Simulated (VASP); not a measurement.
Write the native input for VASP 6.6.1 that does the following.

```yaml
Task: single point
Functional: r2SCAN
Potentials_or_basis: VASP PAW PBE potentials, release 64 (Si, Ge_d)
Cutoff: 550 eV
k_mesh: 6 × 6 × 6
Occupations: gaussian, width 0.05 eV
Spin: no spin polarisation
Dipole_correction: no
Further_INCAR_settings: ALGO = Normal; EDIFF = 1e-06; NBANDS = 31
```

Crystal: Si7Ge.

```
CELL_PARAMETERS angstrom
5.53385 -0.12904 0.07288
-0.12904 5.43548 0.11204
0.07288 0.11204 5.39952
ATOMIC_POSITIONS crystal
Si 0.25177 0.23320 0.26888
Si 0.98620 0.50820 0.47821
Si 0.50957 0.49810 0.01408
Si 0.49918 0.00767 0.51084
Si 0.74576 0.26854 0.75165
Si 0.75533 0.73252 0.24410
Si 0.24954 0.74623 0.73961
Ge 0.00265 0.00552 0.99264
```

This cell differs from its parent crystal: atoms moved at random and the cell strained at random.

These files were run (other wordings do the same):

POSCAR

```
Si7Ge
1.0
    5.5338532575     -0.1290362068      0.0728817733
   -0.1290362068      5.4354750400      0.1120356442
    0.0728817733      0.1120356442      5.3995237220
Si Ge
7 1
Direct
    0.2517662582      0.2332024265      0.2688788387
   -0.0138001150      0.5082026123      0.4782103210
    0.5095650343      0.4981049235      0.0140792784
    0.4991806899      0.0076725324      0.5108382739
    0.7457637841      0.2685432586      0.7516457219
    0.7553348711      0.7325211239      0.2440963593
    0.2495388817      0.7462298330      0.7396111617
    0.0026505957      0.0055232898     -0.0073599550
```

INCAR.step1

```
ALGO = Normal
EDIFF = 1E-5
ENCUT = 550
GGA = PE
GGA_COMPAT = False
ISMEAR = 0
LASPH = True
LCHARG = False
LREAL = False
LWAVE = True
NBANDS = 31
NELM = 120
PREC = Accurate
SIGMA = 0.05
```

INCAR.step2

```
ALGO = Normal
EDIFF = 1E-6
ENCUT = 550
GGA_COMPAT = False
ISIF = 2
ISMEAR = 0
ISTART = 1
LASPH = True
LCHARG = False
LMIXTAU = True
LREAL = False
LWAVE = False
METAGGA = R2SCAN
NBANDS = 31
NELM = 120
PREC = Accurate
SIGMA = 0.05
```

KPOINTS

```
k-points
0
Gamma
  6 6 6
```

Potentials or basis: VASP PAW PBE potentials, release 64 (Si, Ge_d).

Run with:

```bash
$ cat potpaw_PBE.64/Si/POTCAR potpaw_PBE.64/Ge_d/POTCAR > POTCAR
$ cp INCAR.step1 INCAR
$ mpirun -np 1 vasp_std > vasp.out
$ cp INCAR.step2 INCAR
$ mpirun -np 1 vasp_std > vasp.out
```

It gave:

```
Pressure               : 1.7 GPa
Largest force          : 2.587 eV/Å
Band gap on the k mesh : 0.03 eV
```

Caveat: the cell differs from its parent crystal (atoms moved at random and the cell strained at random); the PAW data sets were made with another functional, which shifts forces and pressure a little.

Wall time 14 min on 1 thread of Intel(R) Xeon(R) 6975P-C (Granite Rapids) (shared host), peak memory 0.62 GiB.
